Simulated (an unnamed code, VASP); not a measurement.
# AlP in VASP and in the unnamed code

```
CELL_PARAMETERS angstrom
3.89444 0.00000 0.00000
-1.94722 3.37268 0.00000
0.00000 0.00000 28.00000
ATOMIC_POSITIONS crystal
Al 0.33333 0.66667 0.50002
P 0.66667 0.33333 0.49998
```

Alike in both runs: functional LDA; k mesh 9 × 9 × 1; occupations gaussian, width 0.02 eV; no spin polarisation.

The unnamed code relaxed the structure, and its values are those at the end. VASP's run is a single point on that final structure, the one shown.

|  | VASP | unnamed code |
| --- | --- | --- |
| version | VASP 6.6.1 | unnamed code |
| potentials or method | VASP PAW LDA potentials, release 64 (Al, P), cutoff 400 eV | scalar-relativistic, plane waves, PAW |
| valence electrons in the cell | 8 | 8 |

```csv
,VASP,unnamed code,unnamed code less VASP
gap on the k mesh at the Fermi level (eV),2.32,2.31,-0.010
least direct gap on the mesh (eV),2.60,2.60,+0.003
```

LDA's correlation is that of Perdew and Zunger in VASP and of Perdew and Wang (1992) in the unnamed code.

Cost of the runs:

|  | VASP | unnamed code |
| --- | --- | --- |
| wall time | not given | 14 s |
| run on | 1 core | 1 thread |
| processor | Intel Xeon 6975P-C (Granite Rapids) | AMD EPYC 9R45 (Zen 5) |
| launch command | `mpirun -np 1 vasp_std > vasp.out` | `dft run input.yaml --threads 1 --pin off --max-ram 3072MiB --backend cpu --events-out ev --progress --plain --runs-dir out` |

Each run was timed once on a host shared with other jobs, which can slow it. The unnamed code's time covers its whole relaxation, of 8 steps. The unnamed code was a development build.
